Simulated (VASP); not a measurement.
# Al3GaN4 (P1) in VASP: a series of runs, part 2 of 3

VASP 6.6.1.

## 3. Relaxation of volume and atoms at fixed shape, PBEsol

INCAR reads:

```
PREC = Accurate
ENCUT = 700
EDIFF = 1E-7
ISMEAR = -1
SIGMA = 0.05
LREAL = Auto
LASPH = True
NELM = 120
ALGO = Normal
ISIF = 8
LWAVE = False
LCHARG = False
GGA = PS
IBRION = 2
NSW = 100
EDIFFG = -0.03
ISYM = -1
GGA_COMPAT = False
NELMIN = 4
```

KPOINTS reads:

```
explicit points
1
Reciprocal
  0.25000000   0.25000000   0.25000000 1
```

POSCAR reads:

```
Al3GaN4
1.0
    8.8156430000      0.0000000000      0.0000000000
    0.0000000000      8.8156430000      0.0000000000
    0.0000000000      0.0000000000      8.8156430000
Al Ga N
24 8 32
Direct
    0.9993900000      0.9994220000      0.9993820000
    0.0051920000      0.0009120000      0.4999050000
    0.9998480000      0.4993030000      0.9983200000
    0.9982010000      0.5025780000      0.4994880000
    0.4974570000      0.0021900000      0.9971040000
    0.4970850000      0.0002250000      0.5024260000
    0.2519220000      0.2472530000      0.0026560000
    0.2510140000      0.7494080000      0.9991090000
    0.7465730000      0.2532180000      0.0011740000
    0.7486020000      0.2484880000      0.5007910000
    0.7539660000      0.7528470000      0.9991980000
    0.7500050000      0.7489500000      0.5000840000
    0.2495040000      0.5000290000      0.2475650000
    0.2530330000      0.4978690000      0.7489890000
    0.7495070000      0.9996950000      0.2514060000
    0.7493160000      0.9997770000      0.7520550000
    0.7481520000      0.5031200000      0.2510080000
    0.7492860000      0.4980800000      0.7467770000
    0.0044800000      0.2481640000      0.7500530000
    0.9977020000      0.7480410000      0.7532880000
    0.4998710000      0.2512630000      0.2536560000
    0.5010610000      0.2519310000      0.7444630000
    0.4992390000      0.7518350000      0.2501090000
    0.5020800000      0.7474790000      0.7524560000
    0.5059040000      0.4988970000      0.9986820000
    0.5010740000      0.5008660000      0.4952730000
    0.2486030000      0.2479200000      0.4969320000
    0.2501800000      0.7468560000      0.5009880000
    0.2523710000      0.0002950000      0.2489300000
    0.2511070000      0.9972250000      0.7532390000
    0.0002540000      0.2493820000      0.2491080000
    0.9970160000      0.7486980000      0.2475900000
    0.1254700000      0.1232300000      0.1237930000
    0.1257030000      0.1279000000      0.6214910000
    0.1224900000      0.6235460000      0.1254800000
    0.1191490000      0.6235140000      0.6281830000
    0.6249460000      0.1307440000      0.1234990000
    0.6240970000      0.1258660000      0.6268100000
    0.6255810000      0.6225760000      0.1220440000
    0.6242300000      0.6230810000      0.6268270000
    0.3756700000      0.3766100000      0.1288090000
    0.3749410000      0.3809440000      0.6197680000
    0.3766830000      0.8744260000      0.1235730000
    0.3782470000      0.8732780000      0.6267340000
    0.8734350000      0.3726810000      0.1286210000
    0.8740930000      0.3757300000      0.6250810000
    0.8779980000      0.8764590000      0.1273210000
    0.8772230000      0.8764700000      0.6282570000
    0.3764650000      0.1229430000      0.3750680000
    0.3716420000      0.1294190000      0.8766620000
    0.3734890000      0.6216040000      0.3741960000
    0.3780800000      0.6259990000      0.8794070000
    0.8735290000      0.1271110000      0.3756640000
    0.8731820000      0.1261290000      0.8773330000
    0.8728850000      0.6301770000      0.3730870000
    0.8720140000      0.6246500000      0.8738490000
    0.1247630000      0.3752340000      0.3770900000
    0.1263240000      0.3732620000      0.8737730000
    0.1261990000      0.8736630000      0.3739790000
    0.1265930000      0.8759380000      0.8750980000
    0.6192800000      0.3741480000      0.3736900000
    0.6258190000      0.3719850000      0.8716620000
    0.6220330000      0.8743150000      0.3802930000
    0.6224200000      0.8767720000      0.8714290000
```

Potentials or basis: VASP PAW PBE potentials, release 64 (Al, Ga_d, N).

Started as:

```bash
cat potpaw_PBE.64/Al/POTCAR potpaw_PBE.64/Ga_d/POTCAR potpaw_PBE.64/N/POTCAR > POTCAR
mpirun -np 1 vasp_std > vasp.out
```

Wall time 69 min (1 thread of Intel Xeon 6975P-C (Granite Rapids), shared host); peak memory 1.2 GiB.

The run converged. Its results:

| Item | Value |
| --- | --- |
| Free energy | -479.7768 eV |
| Relaxed volume | 10.69 Å³/atom |
| Relaxed cell | a = 8.811 Å, b = 8.811 Å, c = 8.811 Å, α = 90.00°, β = 90.00°, γ = 90.00° |
| Space group after relaxing (to 0.1 Å) | P1 (No. 1) |
| Energy gained by relaxing | 20.3 meV/atom |
| Ionic steps | 14 |
| Pressure after relaxing | 0.0 GPa |
| Largest force after relaxing | 0.019 eV/Å |
| Band gap on the k mesh | 4.10 eV |

Forces in eV/Å, atoms in the order of the input:
```
Al  -0.002 -0.006 -0.001
Al  -0.004  0.012 -0.002
Al   0.008 -0.002 -0.003
Al  -0.008  0.001 -0.007
Al   0.000  0.003  0.009
Al   0.013  0.004 -0.013
Al  -0.004  0.012 -0.009
Al  -0.003  0.004  0.014
Al   0.001 -0.006  0.009
Al  -0.002  0.004  0.001
Al  -0.004 -0.001  0.004
Al  -0.001  0.008 -0.010
Al  -0.004 -0.001  0.004
Al  -0.008 -0.001  0.004
Al  -0.004  0.002  0.004
Al  -0.010  0.004 -0.006
Al  -0.006 -0.002  0.006
Al   0.009 -0.002  0.000
Al   0.000  0.011 -0.001
Al   0.009  0.001 -0.005
Al   0.001 -0.006 -0.001
Al  -0.003 -0.012  0.000
Al   0.006  0.006  0.004
Al  -0.004  0.002 -0.001
Ga  -0.012 -0.002 -0.005
Ga  -0.001 -0.007 -0.003
Ga   0.008 -0.003  0.002
Ga   0.003 -0.003  0.006
Ga   0.007  0.002 -0.002
Ga  -0.001  0.010 -0.005
Ga   0.005 -0.001  0.008
Ga   0.004 -0.008  0.001
N    0.005  0.007  0.008
N    0.009 -0.005  0.002
N    0.012 -0.002  0.011
N    0.011 -0.001 -0.006
N   -0.010 -0.004  0.003
N    0.004 -0.009 -0.007
N   -0.018  0.000  0.002
N   -0.014 -0.004 -0.007
N    0.002  0.005 -0.008
N   -0.006  0.006 -0.001
N   -0.001 -0.005  0.004
N   -0.008  0.003 -0.003
N    0.009 -0.002 -0.005
N    0.008 -0.003 -0.002
N    0.002  0.006  0.008
N    0.000 -0.009  0.007
N   -0.009  0.003  0.003
N   -0.004 -0.008  0.005
N   -0.006  0.003  0.002
N   -0.002 -0.006 -0.006
N    0.005  0.001 -0.005
N   -0.002  0.007 -0.008
N    0.010  0.000  0.008
N    0.006 -0.001 -0.006
N    0.007  0.000 -0.001
N    0.005 -0.003  0.002
N    0.004 -0.008 -0.007
N    0.003 -0.008 -0.008
N   -0.003  0.003  0.002
N   -0.004  0.012  0.008
N   -0.006 -0.002  0.000
N   -0.001  0.005  0.002
```

Stress tensor (GPa, compression positive):
```
 0.00 -0.36 -0.35
-0.36  0.06 -0.36
-0.35 -0.36  0.02
```

Step by step:
```
step  energy change (eV)  largest force (eV/Å)  pressure (GPa)  volume (Å³)
   1              0.0000                2.0564            0.31       685.11
   2             -1.0478                0.8806           -0.76       687.15
   3             -1.0947                0.6443           -0.68       686.79
   4             -1.2302                0.3458            0.46       682.68
   5             -1.2349                0.2957            0.27       683.31
   6             -1.2764                0.1569            0.04       684.05
   7             -1.2767                0.1616            0.03       684.12
   8             -1.2883                0.0727           -0.08       684.48
   9             -1.2887                0.0789           -0.11       684.56
  10             -1.2932                0.0515            0.06       683.98
  11             -1.2935                0.0614            0.11       683.79
  12             -1.2954                0.0305           -0.04       684.32
  13             -1.2955                0.0339           -0.08       684.47
  14             -1.2963                0.0186            0.03       684.09
```

Final structure:
```
Al Ga N
1.0
     8.81125    0.00000    0.00000
     0.00000    8.81125    0.00000
     0.00000    0.00000    8.81125
Al Ga N
24 8 32
Direct
  0.99781 0.99982 0.99842
  0.99684 0.99987 0.50129
  0.99907 0.49988 0.99823
  0.99776 0.49986 0.50159
  0.50175 0.99996 0.99957
  0.50282 0.99998 0.50042
  0.24981 0.25073 0.99900
  0.24967 0.74928 0.99898
  0.74980 0.24913 0.99904
  0.74981 0.24931 0.50086
  0.74989 0.75049 0.99890
  0.74988 0.75078 0.50072
  0.24967 0.49984 0.24827
  0.24846 0.50004 0.75148
  0.74843 0.99990 0.24960
  0.74999 0.99997 0.75021
  0.74994 0.49991 0.24957
  0.75112 0.49995 0.75022
  0.99796 0.25059 0.75102
  0.99779 0.74945 0.75075
  0.50166 0.24951 0.24885
  0.50170 0.24935 0.75071
  0.50157 0.75077 0.24903
  0.50168 0.75046 0.75118
  0.50071 0.50012 0.99996
  0.50215 0.50030 0.50030
  0.24995 0.25089 0.50089
  0.24991 0.74914 0.50113
  0.25141 0.00008 0.24827
  0.24987 0.00008 0.75197
  0.99787 0.25062 0.24910
  0.99805 0.74920 0.24887
  0.12409 0.12488 0.11845
  0.11850 0.12498 0.62561
  0.12708 0.62193 0.12121
  0.12106 0.62209 0.62871
  0.62570 0.12518 0.12442
  0.62564 0.12519 0.62587
  0.62892 0.62830 0.12762
  0.62897 0.62842 0.62902
  0.37262 0.37164 0.12787
  0.37591 0.37585 0.63197
  0.37862 0.87160 0.12065
  0.38135 0.87552 0.62561
  0.87109 0.37844 0.12080
  0.87420 0.37460 0.62546
  0.87116 0.87837 0.12184
  0.87446 0.87490 0.62602
  0.38150 0.12524 0.37562
  0.37882 0.12842 0.87867
  0.37557 0.62490 0.36871
  0.37272 0.62799 0.87169
  0.87125 0.12198 0.37755
  0.87437 0.12507 0.87477
  0.87114 0.62206 0.37841
  0.87421 0.62516 0.87551
  0.12413 0.38142 0.37514
  0.12434 0.37469 0.87504
  0.12168 0.87828 0.37767
  0.12115 0.87166 0.87814
  0.62871 0.37166 0.37203
  0.62856 0.37257 0.87205
  0.62552 0.87479 0.37522
  0.62578 0.87559 0.87504
```

Levels at points of the mesh, in eV from the valence-band top:
```csv
k point,band 166,band 167,band 168,band 169,band 170,band 171
"(0.25, 0.25, 0.25)",-0.17,-0.03,0.00,4.10,4.12,4.13
```

Caveat: the PAW data sets were made with another functional, which shifts forces and pressure a little; a shifted mesh leaves out Γ, where band edges can lie. A k mesh can miss the band edges.

(Part 2 of 3 ends here.)
